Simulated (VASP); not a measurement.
Write the native input for VASP 6.6.1 that does the following.

```
Task                   : single point
Functional             : PBE
Potentials or basis    : VASP PAW PBE potentials, release 64 (Be, Cd, S)
Cutoff                 : 520 eV
k mesh                 : 6 × 6 × 4
Occupations            : gaussian, width 0.02 eV
Spin                   : no spin polarisation
Dipole correction      : no
Further INCAR settings : ALGO = Normal; EDIFF = 1e-06; NBANDS = 56
```

The structure of BeCd2S3 lies in POSCAR:

```
BeCd2S3
1.0
    5.9063116714     -3.4162184943      0.0000000000
    5.9063116714      3.4162184943      0.0000000000
    0.0000000000      0.0000000000      6.3526059032
Be Cd S
2 4 6
Direct
    0.8471801326      0.1528198674      0.4984747244
    0.1528198674      0.8471801326      0.9984747244
    0.4853860088      0.8326079843      0.4955100141
    0.5146139912      0.1673920157      0.9955100141
    0.1673920157      0.5146139912      0.4955100141
    0.8326079843      0.4853860088      0.9955100141
    0.8354737932      0.4563395931      0.5935601209
    0.5436604069      0.1645262068      0.5935601209
    0.1218934389      0.8781065611      0.6578850055
    0.4563395931      0.8354737932      0.0935601209
    0.1645262068      0.5436604069      0.0935601209
    0.8781065611      0.1218934389      0.1578850055
```

The input as run:

INCAR

```
  ALGO = Normal
  EDIFF = 1E-6
  ENCUT = 520
  GGA = PE
  ISIF = 2
  ISMEAR = 0
  LASPH = True
  LCHARG = False
  LREAL = False
  LWAVE = False
  NBANDS = 56
  NELM = 60
  PREC = Accurate
  SIGMA = 0.02
```

KPOINTS

```
k-points
0
Gamma
  6 6 4
```

Potentials or basis: VASP PAW PBE potentials, release 64 (Be, Cd, S).

Run with:

```sh
$ cat potpaw_PBE.64/Be/POTCAR potpaw_PBE.64/Cd/POTCAR potpaw_PBE.64/S/POTCAR > POTCAR
$ mpirun -np 1 vasp_std > vasp.out
```

Results of the run:

```json
{
  "Pressure": "0.3 GPa",
  "Largest force": "0.041 eV/Å",
  "Band gap on the k mesh": "1.98 eV"
}
```

It took 17 min on 1 thread of Intel Xeon 8481C (shared host), peak memory 0.64 GiB.
